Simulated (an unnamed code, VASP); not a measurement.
# Two plane-wave programs on BiTe5

```
Bi Te
1.0
     0.00000    4.50138    4.50138
     4.50138    0.00000    4.50138
     4.50138    4.50138    0.00000
Bi Te
1 5
Direct
  0.00000 0.00000 0.00000
  0.25000 0.25000 0.25000
  0.12618 0.62461 0.62461
  0.62461 0.62461 0.62461
  0.62461 0.12618 0.62461
  0.62461 0.62461 0.12618
```

Change from the starting cell: species swapped into the ZrCu5 type (F-43m, No. 216).

Alike in both runs: functional PBE; k mesh 8 × 8 × 8; occupations gaussian, width 0.1 eV; no spin polarisation.

The unnamed code relaxed the structure, and its values are those at the end. VASP's run is a single point on that final structure, the one shown.

|  | VASP | unnamed code |
| --- | --- | --- |
| version | VASP 6.6.1 | unnamed code |
| potentials or method | VASP PAW PBE potentials, release 64 (Bi_d, Te) | scalar-relativistic, plane waves, PAW |
| plane-wave cutoff (eV) | 520 | 420 |
| valence electrons in the cell | 45 | 95 |

```csv
,VASP,unnamed code,unnamed code less VASP
gap on the k mesh at the Fermi level (eV),none,none,-
pressure (GPa),-0.1,0.0,+0.07
```

A gap of «none» marks a metal or a gap that the smearing closes. With one functional, cell and mesh, what is left measures potentials, basis and numerics. VASP's potentials hold 45 valence electrons a cell and the unnamed code's 95, so a difference there can come from the potentials and not from the codes.

Neither program's run includes spin-orbit coupling.

Cost of the runs:

- unnamed code: 63 s of wall time on 1 thread of an Intel Xeon 6975P-C (Granite Rapids), started by `dft run input.yaml --threads 1 --pin off --max-ram 2560MiB --backend cpu --events-out ev --progress --plain --runs-dir out`.

Each run was timed once on a shared host, so it is rough. The unnamed code's time covers its whole relaxation, of 4 steps. The unnamed code was a development build.
